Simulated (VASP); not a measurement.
# NiO2 (P6_3/mmc) in VASP: further runs, part 2 of 2

VASP 6.6.1. The steps go on from the part before.

**3. Single point, PBEsol**

This run uses another cell than the first one, of the same volume but with other edges.

INCAR

```
PREC = Accurate
ENCUT = 520
EDIFF = 1E-6
ISMEAR = 0
SIGMA = 0.05
LREAL = F
LASPH = T
NELM = 80
ALGO = Normal
ISIF = 2
LWAVE = F
LCHARG = T
GGA = PS
LELF = T
LVHAR = T
NBANDS = 31
```

KPOINTS

```
Automatic mesh
0
Gamma
  12 12 4
```

POSCAR

```
NiO2
1.0
    2.7384391002      0.0000000000      0.0000000000
   -1.3692195501      2.3715578275      0.0000000000
    0.0000000000      0.0000000000     11.2015370580
Ni O
2 4
Direct
    0.0000000000      0.0000000000      0.0000000000
    0.0000000000      0.0000000000      0.5000000000
    0.6666666667      0.3333333333      0.0860929541
    0.6666666667      0.3333333333      0.4139070459
    0.3333333333      0.6666666667      0.9139070459
    0.3333333333      0.6666666667      0.5860929541
```

Potentials or basis: VASP PAW PBE potentials, release 64 (Ni, O).

Run with:

```console
$ cat potpaw_PBE.64/Ni/POTCAR potpaw_PBE.64/O/POTCAR > POTCAR
$ mpirun -np 1 vasp_std > vasp.out
```

Run time: 3.6 min. Hardware: 1 thread of Intel Xeon 8259CL, shared host; peak memory 0.24 GiB.

Results (log left out):

| Quantity | Value |
| --- | --- |
| Free energy | -37.4652 eV |
| Pressure | 3.2 GPa |
| Largest force | 0.116 eV/Å |
| Band gap on the k mesh | 1.24 eV (least direct gap 1.43 eV) |

Forces in eV/Å, atoms in the order of the input:
```
Ni   0.000  0.000  0.000
Ni   0.000  0.000  0.000
O    0.000  0.000 -0.116
O    0.000  0.000  0.116
O    0.000  0.000  0.116
O    0.000  0.000 -0.116
```

Stress tensor (GPa, compression positive):
```
 5.43  0.00  0.00
 0.00  5.43  0.00
 0.00  0.00 -1.15
```

Levels at points of the mesh, in eV from the valence-band top:
```csv
k point,band 20,band 21,band 22,band 23,band 24,band 25
"(0.00, 0.00, 0.00)",-0.87,-0.25,-0.13,2.45,2.45,2.45
"(0.50, 0.00, 0.00)",-1.61,-0.92,-0.90,1.82,1.91,2.32
"(0.00, 0.00, 0.50)",-0.87,-0.18,-0.18,2.45,2.45,2.45
"(0.50, 0.00, 0.50)",-1.62,-0.91,-0.91,1.87,1.87,2.33
```

Caveat: the stress differs along the axes, from -1 to 5 GPa; the PAW data sets were made with another functional, which shifts forces and pressure a little; the run has no spin polarisation.

**4. Single point, PBEsol**

This run uses another cell than the first one, of the same volume but with other edges.

INCAR

```
PREC = Accurate ; ENCUT = 520
EDIFF = 1E-6 ; ISMEAR = 0
SIGMA = 0.05 ; LREAL = F
LASPH = T ; NELM = 60
ALGO = Normal ; ISIF = 2
LWAVE = F ; LCHARG = F
GGA = PS ; NBANDS = 31
```

KPOINTS is that of step 3.

POSCAR, as its differences from that of step 3:

```diff
@@ -2,5 +2,5 @@
 1.0
-    2.7384391002      0.0000000000      0.0000000000
-   -1.3692195501      2.3715578275      0.0000000000
-    0.0000000000      0.0000000000     11.2015370580
+    2.9982616132      0.0000000000      0.0000000000
+   -1.4991308066      2.5965707242      0.0000000000
+    0.0000000000      0.0000000000      9.3442563699
 Ni O
```

Run with:

```console
$ cat potpaw_PBE.64/Ni/POTCAR potpaw_PBE.64/O/POTCAR > POTCAR
$ mpirun -np 1 vasp_std > vasp.out
```

It took 3.9 min on 1 thread of Intel Xeon 8259CL, shared host; peak memory 0.25 GiB.

The run converged. Its results:

| Item | Value |
| --- | --- |
| Free energy | -36.7092 eV |
| Pressure | -11.2 GPa |
| Largest force | 0.482 eV/Å |
| Band gap on the k mesh | 0.53 eV (least direct gap 0.73 eV) |

Forces on the atoms (eV/Å):
```
Ni   0.000  0.000  0.000
Ni   0.000  0.000  0.000
O    0.000  0.000  0.482
O    0.000  0.000 -0.482
O    0.000  0.000 -0.482
O    0.000  0.000  0.482
```

Stress tensor (GPa, compression positive):
```
-18.79   0.00   0.00
  0.00 -18.79   0.00
  0.00   0.00   3.91
```

Levels at points of the mesh, in eV from the valence-band top:
```tsv
k point	band 18	band 19	band 20	band 21	band 22	band 23	band 24	band 25	band 26	band 27
(0.00, 0.00, 0.00)	-1.38	-1.38	-0.96	-0.20	-0.01	1.85	1.85	1.88	1.88	6.46
(0.50, 0.00, 0.00)	-1.72	-1.57	-1.09	-1.08	-1.01	0.78	1.08	1.87	1.91	10.57
(0.00, 0.00, 0.50)	-1.40	-1.40	-1.40	-0.08	-0.08	1.86	1.86	1.86	1.86	7.10
(0.50, 0.00, 0.50)	-1.73	-1.36	-1.36	-1.02	-1.02	0.94	0.94	1.89	1.89	11.00
```

Caveat: the stress differs along the axes, from -19 to 4 GPa; semilocal functionals underestimate gaps, and a narrow one can read as zero; the PAW data sets were made with another functional, which shifts forces and pressure a little; the run has no spin polarisation. A k mesh can miss the band edges.

**5. Single point, PBEsol**

This run uses another cell than the first one, of the same volume but with other edges.

INCAR

```
ALGO = Normal
EDIFF = 1E-6
ENCUT = 520
GGA = PS
ISIF = 2
ISMEAR = 0
LASPH = T
LCHARG = F
LREAL = F
LWAVE = F
NBANDS = 31
NELM = 60
PREC = Accurate
SIGMA = 0.05
```

KPOINTS

```
k-points
0
Gamma
  12 12 4
```

POSCAR, as its differences from that of step 4:

```diff
@@ -2,5 +2,5 @@
 1.0
-    2.9982616132      0.0000000000      0.0000000000
-   -1.4991308066      2.5965707242      0.0000000000
-    0.0000000000      0.0000000000      9.3442563699
+    2.5502635834      0.0000000000      0.0000000000
+   -1.2751317917      2.2085930496      0.0000000000
+    0.0000000000      0.0000000000     12.9155723176
 Ni O
```

Potentials or basis: VASP PAW PBE potentials, release 64 (Ni, O).

Run with:

```console
$ cat potpaw_PBE.64/Ni/POTCAR potpaw_PBE.64/O/POTCAR > POTCAR
$ mpirun -np 1 vasp_std > vasp.out
```

OUTCAR:

```text
EDIFF = 1E-6
   ENCUT = 520
   GGA = PS
   ISIF = 2
   ISMEAR = 0
   LASPH = T
   LREAL = F
   NELM = 60
   PREC = Accurate

 ion  position               nearest neighbor table
   1  0.000  0.000  0.000-   3 1.85   5 1.85   3 1.85   5 1.85   3 1.85   5 1.85
   2  0.000  0.000  0.500-   4 1.85   6 1.85   4 1.85   6 1.85   4 1.85   6 1.85
   3  0.667  0.333  0.086-   1 1.85   1 1.85   1 1.85
   4  0.667  0.333  0.414-   2 1.85   2 1.85   2 1.85
   5  0.333  0.667  0.914-   1 1.85   1 1.85   1 1.85
[... 1027 lines left out ...]
  -------------------------------------------------------------------------------------
  Total       11.5486456     11.5486456     -4.9858542      0.0000000      0.0000000     -0.0000000
  in kB      254.3473465    254.3473465   -109.8084431      0.0000000      0.0000000     -0.0000000
  external PRESSURE =     132.9620833 kB  Pullay stress =       0.0000000 kB

 VOLUME and BASIS-vectors are now :
 -----------------------------------------------------------------------------
  energy-cutoff  :      520.00
  volume of cell :       72.75
      direct lattice vectors                 reciprocal lattice vectors
     2.550263583  0.000000000  0.000000000     0.392116331  0.226388469  0.000000000
    -1.275131792  2.208593050  0.000000000     0.000000000  0.452776939  0.000000000
     0.000000000  0.000000000 12.915572318     0.000000000  0.000000000  0.077425915

 POSITION                                       TOTAL-FORCE (eV/Angst)
 -----------------------------------------------------------------------------------
      0.00000      0.00000      0.00000         0.000000      0.000000     -0.000000
      0.00000      0.00000      6.45779         0.000000      0.000000     -0.000000
      1.27513      0.73620      1.11194         0.000000      0.000000     -1.088470
      1.27513      0.73620      5.34585         0.000000     -0.000000      1.088470
     -0.00000      1.47240     11.80363        -0.000000     -0.000000      1.088470
     -0.00000      1.47240      7.56973        -0.000000      0.000000     -1.088470
 -----------------------------------------------------------------------------------
    total drift:                               -0.000000     -0.000000      0.000000

  FREE ENERGIE OF THE ION-ELECTRON SYSTEM (eV)
  ---------------------------------------------------
  free  energy   TOTEN  =       -36.0932652006 eV

  energy  without entropy=      -36.0932652006  energy(sigma->0) =      -36.09326520
```

Run time: 4 min. Hardware: 1 thread of Intel Xeon 8259CL, shared host; peak memory 0.25 GiB.

What came out:

```yaml
Free_energy: -36.0933 eV
Pressure: 13.3 GPa
Largest_force: 1.088 eV/Å
Band_gap_on_the_k_mesh: 1.42 eV (least direct gap 1.49 eV)
```

Forces on the atoms (eV/Å):
```
Ni   0.000  0.000  0.000
Ni   0.000  0.000  0.000
O    0.000  0.000 -1.088
O    0.000  0.000  1.088
O    0.000  0.000  1.088
O    0.000  0.000 -1.088
```

Stress tensor (GPa, compression positive):
```
 25.43   0.00   0.00
  0.00  25.43   0.00
  0.00   0.00 -10.98
```

Caveat: the stress differs along the axes, from -11 to 25 GPa; the PAW data sets were made with another functional, which shifts forces and pressure a little; the run has no spin polarisation. A k mesh can miss the band edges.

**6. Summary**

| cell | gap on the mesh (eV) | pressure (GPa) | largest force (eV/Å) |
| --- | --- | --- | --- |
| a = 2.821, b = 2.821, c = 10.552 Å, angles 90.0, 90.0, 120.0°, 6 atoms | 1.05 | -1.5 | 0.19 |
| a = 2.738, b = 2.738, c = 11.202 Å, angles 90.0, 90.0, 120.0°, 6 atoms | 1.24 | 3.2 | 0.12 |
| a = 2.998, b = 2.998, c = 9.344 Å, angles 90.0, 90.0, 120.0°, 6 atoms | 0.53 | -11.2 | 0.48 |
| a = 2.550, b = 2.550, c = 12.916 Å, angles 90.0, 90.0, 120.0°, 6 atoms | 1.42 | 13.3 | 1.09 |

Alike in all rows: task single point; level PBEsol; potentials or basis VASP PAW PBE potentials, release 64 (Ni, O); no spin polarisation; k mesh 12 × 12 × 4; cutoff (eV) 520; smearing gaussian 0.05 eV.

Caveats: the PAW data sets were made with another functional, which shifts forces and pressure a little; the run has no spin polarisation; the stress differs along the axes, from -1 to 5 GPa (at least some runs); the stress differs along the axes, from -19 to 4 GPa (at least some runs); semilocal functionals underestimate gaps, and a narrow one can read as zero (at least some runs); the stress differs along the axes, from -11 to 25 GPa (at least some runs).

Absolute energies hang on the potentials; compare differences alone.
